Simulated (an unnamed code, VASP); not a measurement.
## One calculation of O, two programs

File INCAR:

```
SYSTEM = O
PREC = Accurate
ENCUT = 600
EDIFF = 1E-6
ISMEAR = 0
SIGMA = 0.15
LREAL = .False.
LASPH = .True.
NELM = 120
ALGO = Normal
ISIF = 2
LWAVE = .False.
LCHARG = .True.
GGA = PS
LELF = .True.
LVHAR = .True.
NBANDS = 13
GGA_COMPAT = .False.
```

Contents of KPOINTS:

```
Automatic mesh
0
Gamma
  22 22 22
  0 0 0
```

Contents of POSCAR:

```
O
1.0
    0.0000000000      1.7382562359      4.6888181862
    1.7442158388      0.0000000000      4.6888181862
    1.7442158388      1.7382562359      0.0000000000
O
2
Direct
    0.0675080576      0.0675080576      0.9324919424
    0.9324919424      0.9324919424      0.0675080576
```

Input for the unnamed code:

```yaml
crystal:
  lattice:
    - [0.0, 1.7382562359, 4.6888181862]
    - [1.7442158388, 0.0, 4.6888181862]
    - [1.7442158388, 1.7382562359, 0.0]
  atoms:
    - { symbol: O, position: [0.0675080576, 0.0675080576, 0.9324919424] }
    - { symbol: O, position: [0.9324919424, 0.9324919424, 0.0675080576] }
basis:
  ecutwfc: 520.0
kpoints:
  mp_grid: { grid: [22, 22, 22] }
hamiltonian:
  xc: pbesol
scf:
  occupations: { method: gaussian, width: 0.15 }
output:
  forces: true
  stress: true
  eigenvalues: true
```

Change from the starting cell: volume 14.216 Å^3 an atom, stretch along c over the lengths across it, relative to the relaxed cell 1.0000.

Alike in both runs: task single point; functional PBEsol; k mesh 22 × 22 × 22; occupations gaussian, width 0.15 eV; no spin polarisation.

|  | VASP | unnamed code |
| --- | --- | --- |
| version | VASP 6.6.1 | unnamed code |
| potentials or method | VASP PAW PBE potentials, release 64 (O) | scalar-relativistic, plane waves, PAW |
| plane-wave cutoff (eV) | 600 | 520 |
| valence electrons in the cell | 12 | 12 |

The unnamed code gave:

- gap on the k mesh at the Fermi level (eV): none
- pressure (GPa): -11.5
- traceless stress, the component that is largest in VASP (GPa): -14.00
- rms of the force components (eV/Å): 2.057

**Question.** Which values does VASP return?

**Answer.** gap on the k mesh at the Fermi level (eV): none; pressure (GPa): -9.8; traceless stress, the component that is largest in VASP (GPa): -10.07; rms of the force components (eV/Å): 1.560.

VASP's potentials were made for PBE, not for PBEsol. Atom by atom the forces differ by 0.497 eV/Å (rms over components). A gap of «none» marks a metal or a gap that the smearing closes. The functional is the same, so the differences come from potentials, cutoffs and numerics.

Noted on VASP's run: spin is off for a triplet molecule.

Cost of the runs:

- unnamed code: 24 s of wall time on 1 thread of an Arm Neoverse V2, started by `dft run input.yaml --threads 1 --pin off --max-ram 2048MiB --backend cpu --events-out ev --progress --plain --runs-dir out`.

Each time is that of a single run on a shared host, so it is rough. A run may also have computed things that aren't shown. The unnamed code was a development build. These times show the scale of the cost.
